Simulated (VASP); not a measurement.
Set up this calculation in VASP 6.6.1, as the native input.

```yaml
Task: single point
Functional: PBEsol
Potentials_or_basis: VASP PAW PBE potentials, release 64 (Y_sv)
Cutoff: 520 eV
k_mesh: 18 × 18 × 10
Occupations: gaussian, width 0.1 eV
Spin: no spin polarisation
Dipole_correction: no
Further_INCAR_settings: ALGO = Fast; EDIFF = 1e-06; NBANDS = 18
```

The structure of Y lies in POSCAR:

```
Y
1.0
    3.5975166234      0.0000000000      0.0000000000
   -1.7987583117      3.1155407864      0.0000000000
    0.0558576011      0.0000000000      5.5857601116
Y
2
Direct
    0.3333333333      0.6666666667      0.2500000000
    0.6666666666      0.3333333333      0.7500000000
```

This cell differs from its parent crystal: shear of c along a, cell held: +1.0 %, then relaxed in part.

The input as run:

INCAR

```
SYSTEM = Y
PREC = Accurate
ENCUT = 520
EDIFF = 1E-6
ISMEAR = 0
SIGMA = 0.1
LREAL = .False.
LASPH = .True.
NELM = 60
ALGO = Fast
ISIF = 2
LWAVE = .False.
LCHARG = .False.
GGA = PS
NBANDS = 18
```

KPOINTS

```
regular mesh
0
Gamma
  18 18 10
  0 0 0
```

Potentials or basis: VASP PAW PBE potentials, release 64 (Y_sv).

Command:

```bash
$ cat potpaw_PBE.64/Y_sv/POTCAR > POTCAR
$ mpirun -np 1 vasp_std > vasp.out
```

Results of the run:

```
Pressure               : -0.1 GPa
Band gap on the k mesh : zero (bands 11 and 12 overlap by 1.60 eV)
```

Caveat: the cell differs from its parent crystal (shear of c along a, cell held: +1.0 %, then relaxed in part); the PAW data sets were made with another functional, which shifts forces and pressure a little.

It took 29 min on 1 thread of Oxide Virtual Turin-like Processor, on a shared host, peak memory 0.88 GiB.
